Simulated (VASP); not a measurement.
Set up this calculation in VASP 6.6.1, as the native input.

- Task: single point
- Functional: PBE
- Potentials or basis: VASP PAW PBE potentials, release 64 (Ti_sv, O)
- Cutoff: 520 eV
- k mesh: 10 × 10 × 10
- Occupations: fermi-dirac, width 0.02 eV
- Spin: no spin polarisation
- Dipole correction: no
- Further INCAR settings: ALGO = Normal; EDIFF = 1e-07; NBANDS = 33

The structure of TiO2 lies in POSCAR:

```
TiO2
1.0
   -1.9455657749      1.9455657749      4.6130474316
    1.9455657749     -1.9455657749      4.6130474316
    1.9455657749      1.9455657749     -4.6130474316
Ti O
2 4
Direct
    0.7500000000      0.2500000000      0.5000000000
    0.0000000000      0.0000000000      0.0000000000
    0.5381265920      0.0381265920      0.5000000000
    0.7881265920      0.7881265920      0.0000000000
    0.2118734080      0.2118734080      0.0000000000
    0.9618734080      0.4618734080      0.5000000000
```

This cell differs from its parent crystal: epitaxial xy strain +3.0%.

These files were run (other wordings do the same):

INCAR

```
  PREC = Accurate
  ENCUT = 520
  EDIFF = 1E-7
  ISMEAR = -1
  SIGMA = 0.02
  LREAL = False
  LASPH = True
  NELM = 60
  ALGO = Normal
  ISIF = 2
  LWAVE = False
  LCHARG = True
  GGA = PE
  LELF = True
  LVHAR = True
  NBANDS = 33
```

KPOINTS

```
regular mesh
0
Gamma
  10 10 10
```

Potentials or basis: VASP PAW PBE potentials, release 64 (Ti_sv, O).

Command:

```console
$ cat potpaw_PBE.64/Ti_sv/POTCAR potpaw_PBE.64/O/POTCAR > POTCAR
$ mpirun -np 1 vasp_std > vasp.out
```

Results of the run:

```json
{"Pressure": "-0.7 GPa", "Largest force": "0.159 eV/Å", "Band gap on the k mesh": "1.92 eV (least direct gap 2.31 eV)"}
```

Caveat: the cell differs from its parent crystal (epitaxial xy strain +3.0%); the stress differs along the axes, from -4 to 6 GPa.

Run time: 12 min on 1 thread of Intel Xeon 8259CL, with other jobs on the host, peak memory 0.36 GiB.
